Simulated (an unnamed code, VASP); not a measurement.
Zr2Cl in VASP and in the unnamed code

```
Zr Cl
1.0
     0.00000    4.16630    4.16630
     4.16630    0.00000    4.16630
     4.16630    4.16630    0.00000
Zr Cl
4 2
Direct
  0.12500 0.12500 0.12500
  0.12500 0.12500 0.62500
  0.12500 0.62500 0.12500
  0.62500 0.12500 0.12500
  0.00000 0.00000 0.00000
  0.25000 0.25000 0.25000
```

Alike in both runs: task relaxation of cell and atoms; functional PBE; k mesh 4 × 4 × 4; occupations gaussian, width 0.1 eV; no spin polarisation.

|  | VASP | unnamed code |
| --- | --- | --- |
| version | VASP 6.6.1 | unnamed code |
| potentials or method | VASP PAW PBE potentials, release 64 (Zr_sv, Cl), cutoff 600 eV | scalar-relativistic, plane waves, PAW |
| valence electrons in the cell | 62 | 62 |

|  | VASP | unnamed code | unnamed code less VASP |
| --- | --- | --- | --- |
| gap on the k mesh at the Fermi level, each at its own relaxed structure (eV) | none | none | - |
| relaxed volume (Å³/atom) | 54.05 | 54.15 | +0.102 |
| relaxed length of the cell vector where the two differ most in proportion (Å) | 7.712 | 7.716 | +0.0048 |

A gap of «none» marks a metal or a gap that the smearing closes.

Noted on VASP's run: the volume moved by over 15 %.

Time and hardware:

- unnamed code: 63 s of wall time on 1 thread of an Arm Neoverse V1, started by `dft run input.yaml --threads 1 --pin off --max-ram 2048MiB --backend cpu --events-out ev --progress --plain --runs-dir out`.

Each run was timed once on a host shared with other jobs, which can slow it. The unnamed code's time covers its whole relaxation, of 11 steps. The unnamed code was a development build.
